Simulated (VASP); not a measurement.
# WS2 (P6_3/mmc) in VASP: a series of runs, part 2 of 2

VASP 6.6.1. Earlier steps stand in the parts before.

**3. Single point, r2SCAN**

POSCAR reads:

```
WS2
1.0
    3.1699463127      0.0000000000      0.0000000000
   -1.5849731563      2.7452540355      0.0000000000
    0.0000000000      0.0000000000     12.4910707260
W S
2 4
Direct
    0.3333333333      0.6666666667      0.2500000000
    0.6666666667      0.3333333333      0.7500000000
    0.6666666667      0.3333333333      0.3751079121
    0.6666666667      0.3333333333      0.1248920879
    0.3333333333      0.6666666667      0.8751079121
    0.3333333333      0.6666666667      0.6248920879
```

INCAR.step1 reads:

```
SYSTEM = WS2
  PREC = Accurate
  ENCUT = 520
  ISMEAR = 0
  SIGMA = 0.01
  LREAL = .False.
  LASPH = .True.
  NELM = 80
  NBANDS = 35
  GGA = PE
  ALGO = Normal
  EDIFF = 1E-4
  LWAVE = .True.
  LCHARG = .False.
```

INCAR.step2 reads:

```
SYSTEM = WS2
  PREC = Accurate
  ENCUT = 520
  EDIFF = 1E-6
  ISMEAR = 0
  SIGMA = 0.01
  LREAL = .False.
  LASPH = .True.
  NELM = 80
  ALGO = Normal
  ISIF = 2
  LWAVE = .False.
  LCHARG = .False.
  METAGGA = R2SCAN
  LMIXTAU = .True.
  NBANDS = 35
  ISTART = 1
```

KPOINTS reads:

```
regular mesh
0
Gamma
  12 12 2
  0 0 0
```

Potentials or basis: VASP PAW PBE potentials, release 64 (W_sv, S).

On the command line:

```sh
cat potpaw_PBE.64/W_sv/POTCAR potpaw_PBE.64/S/POTCAR > POTCAR
cp INCAR.step1 INCAR
mpirun -np 1 vasp_std > vasp.out
cp INCAR.step2 INCAR
mpirun -np 1 vasp_std > vasp.out
```

OUTCAR:

```text
SYSTEM = WS2
   PREC = Accurate
   ENCUT = 520
   EDIFF = 1E-6
   ISMEAR = 0
   LREAL = .False.
   LASPH = .True.
   NELM = 80
   ISIF = 2
   METAGGA = R2SCAN
   ISTART = 1

 ion  position               nearest neighbor table
   1  0.333  0.667  0.250-   3 2.41   4 2.41   3 2.41   4 2.41   3 2.41   4 2.41
   2  0.667  0.333  0.750-   5 2.41   6 2.41   5 2.41   6 2.41   5 2.41   6 2.41
   3  0.667  0.333  0.375-   1 2.41   1 2.41   1 2.41
   4  0.667  0.333  0.125-   1 2.41   1 2.41   1 2.41
   5  0.333  0.667  0.875-   2 2.41   2 2.41   2 2.41
   6  0.333  0.667  0.625-   2 2.41   2 2.41   2 2.41

  LATTYP: Found a hexagonal cell.
 ALAT       =     3.1699463127
 C/A-ratio  =     3.9404675959

  Lattice vectors:

 A1 = (   3.1699463127,   0.0000000000,   0.0000000000)
 A2 = (  -1.5849731563,   2.7452540355,   0.0000000000)
 A3 = (   0.0000000000,   0.0000000000,  12.4910707260)

Analysis of symmetry for initial positions (statically):
=====================================================================
 Subroutine PRICEL returns:
 Original cell was already a primitive cell.

 Routine SETGRP: Setting up the symmetry group for a
 hexagonal supercell.

 Subroutine GETGRP returns: Found 24 space group operations
 (whereof 12 operations were pure point group operations)
 out of a pool of 24 trial point group operations.

The static configuration has the point symmetry D_3d.
 The point group associated with its full space group is D_6h.

Analysis of symmetry for dynamics (positions and initial velocities):
=====================================================================
 Subroutine PRICEL returns:
 Original cell was already a primitive cell.

 Routine SETGRP: Setting up the symmetry group for a
 hexagonal supercell.

[... 131 lines left out ...]
   IMIX   =      4    mixing-type and parameters
     AMIX     =   0.40;   BMIX     =  1.00
     AMIX_MAG =   1.60;   BMIX_MAG =  1.00
  volume/ion in A,a.u.               =      18.12       122.26
  Fermi-wavevector in a.u.,A,eV,Ry     =   1.280357  2.419525 22.304238  1.639315
  Thomas-Fermi vector in A             =   2.412790
   LORBIT       =      0    0 simple, 1 ext, 2 COOP (PROOUT), +10 PAW based schemes
   METAGGA = R2SCAN    functional components
   LHFCALC =     F    Hartree Fock is set to
   AEXX    =    0.0000 exact exchange contribution
   IVDW    =     0    specifies the selected vdW correction
   LEPSILON=     F    determine dielectric tensor
   LRPA    =     F    only Hartree local field effects (RPA)
 non-spin polarized calculation
 Gauss-broadening in eV      SIGMA  =   0.01
  energy-cutoff  :      520.00
  volume of cell :      108.70
 maximum number of plane-waves:      2947
 NGX is ok and might be reduce to    24

 number of electron      52.0000003 magnetization

 Free energy of the ion-electron system (eV)
  ---------------------------------------------------
  ext. energy  EPLUGINS =         0.00000000
  ---------------------------------------------------
  free energy    TOTEN  =      -140.14080931 eV

  energy without entropy =     -140.14080931  energy(sigma->0) =     -140.14080931

 E-fermi :   7.3030     XC(G=0): -11.5206

 val. band max:        7.0663145698   @ k =   0.0000   0.0000   0.0000
 cond. band min:       8.2345366829   @ k =   0.1667   0.1667   0.0000
 fundamental gap:      1.1682221131
 Fermi energy:         7.3030290066

 k-point     1 :       0.0000    0.0000    0.0000
  band No.  band energies     occupation
      1     -69.5291      2.00000
      2     -69.5291      2.00000
      3     -33.1268      2.00000
      4     -33.1268      2.00000
      5     -32.9596      2.00000
      6     -32.9596      2.00000
[... 901 lines left out ...]
     34      11.1611      0.00000
     35      13.4841      0.00000

 [... further k-points ...]

------------------------ aborting loop because EDIFF is reached ----------------------------------------

  FORCE on cell =-STRESS in cart. coord.  units (eV):
  Direction    XX          YY          ZZ          XY          YZ          ZX
  --------------------------------------------------------------------------------------
  -------------------------------------------------------------------------------------
  Total        1.0405361      1.0405361      0.8530654      0.0000000      0.0000000      0.0000000
  in kB       15.3367602     15.3367602     12.5735759      0.0000000      0.0000000      0.0000000
  external PRESSURE =      14.4156988 kB  Pullay stress =       0.0000000 kB

 VOLUME and BASIS-vectors are now :
 -----------------------------------------------------------------------------
  energy-cutoff  :      520.00
  volume of cell :      108.70
      direct lattice vectors                 reciprocal lattice vectors
     3.169946313  0.000000000  0.000000000     0.315462756  0.182132507  0.000000000
    -1.584973156  2.745254035  0.000000000     0.000000000  0.364265014  0.000000000
     0.000000000  0.000000000 12.491070726     0.000000000  0.000000000  0.080057188

 POSITION                                       TOTAL-FORCE (eV/Angst)
 -----------------------------------------------------------------------------------
     -0.00000      1.83017      3.12277         0.000000      0.000000      0.000000
      1.58497      0.91508      9.36830        -0.000000      0.000000      0.000000
      1.58497      0.91508      4.68550        -0.000000     -0.000000     -0.029584
      1.58497      0.91508      1.56004        -0.000000     -0.000000      0.029584
     -0.00000      1.83017     10.93103         0.000000     -0.000000     -0.029584
     -0.00000      1.83017      7.80557        -0.000000     -0.000000      0.029584
 -----------------------------------------------------------------------------------
    total drift:                               -0.000000      0.000000     -0.000000

  FREE ENERGIE OF THE ION-ELECTRON SYSTEM (eV)
  ---------------------------------------------------
  free  energy   TOTEN  =      -140.1408093147 eV

  energy  without entropy=     -140.1408093147  energy(sigma->0) =     -140.14080931
```

OSZICAR.step1:

```text
N       E                     dE             d eps       ncg     rms          rms(c)
DAV:   1     0.516325115282E+03    0.51633E+03   -0.28383E+04  2916   0.148E+03
DAV:   2    -0.155198135135E+02   -0.53184E+03   -0.51337E+03  3070   0.409E+02
DAV:   3    -0.491445363696E+02   -0.33625E+02   -0.33049E+02  3295   0.977E+01
DAV:   4    -0.499733919390E+02   -0.82886E+00   -0.82547E+00  3215   0.160E+01
DAV:   5    -0.499904324675E+02   -0.17041E-01   -0.17031E-01  3212   0.245E+00    0.380E+01
DAV:   6    -0.476268258265E+02    0.23636E+01   -0.83520E+00  3010   0.194E+01    0.164E+01
DAV:   7    -0.474035562822E+02    0.22327E+00   -0.25323E+00  2903   0.830E+00    0.671E+00
DAV:   8    -0.472703331270E+02    0.13322E+00   -0.38142E-01  3037   0.425E+00    0.209E+00
DAV:   9    -0.472726843318E+02   -0.23512E-02   -0.47238E-02  3179   0.113E+00    0.114E+00
DAV:  10    -0.472706236019E+02    0.20607E-02   -0.24886E-02  3144   0.100E+00    0.385E-01
DAV:  11    -0.472701091650E+02    0.51444E-03   -0.43725E-03  2887   0.397E-01    0.180E-01
DAV:  12    -0.472700945261E+02    0.14639E-04   -0.16650E-04  1982   0.756E-02
   1 F= -.47270095E+02 E0= -.47270095E+02  d E =-.385463E-38
```

Wall time 3.9 min (1 thread of Intel Xeon Platinum 8488C (Sapphire Rapids), shared host); peak memory 0.3 GiB.

Results:

```yaml
Free_energy: -140.1408 eV
Pressure: 1.4 GPa
Largest_force: 0.030 eV/Å
Band_gap_on_the_k_mesh: 1.17 eV (least direct gap 1.90 eV)
```

Forces on the atoms (eV/Å):
```
W    0.000  0.000  0.000
W    0.000  0.000  0.000
S    0.000  0.000 -0.030
S    0.000  0.000  0.030
S    0.000  0.000 -0.030
S    0.000  0.000  0.030
```

Stress tensor (GPa, compression positive):
```
1.53 0.00 0.00
0.00 1.53 0.00
0.00 0.00 1.26
```

Caveat: the PAW data sets were made with another functional, which shifts forces and pressure a little; spin-orbit coupling is left out, which moves the levels of the heavy elements. A k mesh can miss the band edges.
